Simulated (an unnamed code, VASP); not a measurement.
# PbF2: VASP beside the unnamed code

```
F Pb
1.0
     4.24274    0.00000    0.00000
    -2.12137    3.67432    0.00000
     0.00000    0.00000   23.66046
F Pb
6 3
Direct
  0.00000 0.00000 0.32553
  0.33333 0.66667 0.39348
  0.66667 0.33333 0.46119
  0.00000 0.00000 0.53881
  0.33333 0.66667 0.60652
  0.66667 0.33333 0.67447
  0.66667 0.33333 0.35533
  0.33333 0.66667 0.50000
  0.00000 0.00000 0.64467
```

Alike in both runs: functional PBE; k mesh 9 × 9 × 1; occupations gaussian, width 0.05 eV; no spin polarisation.

The unnamed code relaxed the structure, and its values are those at the end. VASP's run is a single point on that final structure, the one shown.

```csv
,VASP,unnamed code
version,VASP 6.6.1,unnamed code
potentials or method,"VASP PAW PBE potentials, release 64 (F, Pb_d), cutoff 520 eV","scalar-relativistic, plane waves, PAW"
valence electrons in the cell,84,84
```

|  | VASP | unnamed code | unnamed code less VASP |
| --- | --- | --- | --- |
| gap on the k mesh at the Fermi level (eV) | 4.25 | 4.25 | +0.005 |
| least direct gap on the mesh (eV) | 4.34 | 4.35 | +0.006 |
| rms of the force components (eV/Å) | 0.009 | 0.007 | -0.0022 |

Neither program's run includes spin-orbit coupling.

How long it took:

- unnamed code: 53 s of wall time on 2 threads of an Arm Neoverse V2, started by `dft run input.yaml --threads 2 --pin off --max-ram 5632MiB --backend cpu --events-out ev --progress --plain --runs-dir out`.

Each time is that of a single run on a host shared with other jobs, which can slow it. The unnamed code's time covers its whole relaxation, of 5 steps. The unnamed code was a development build.
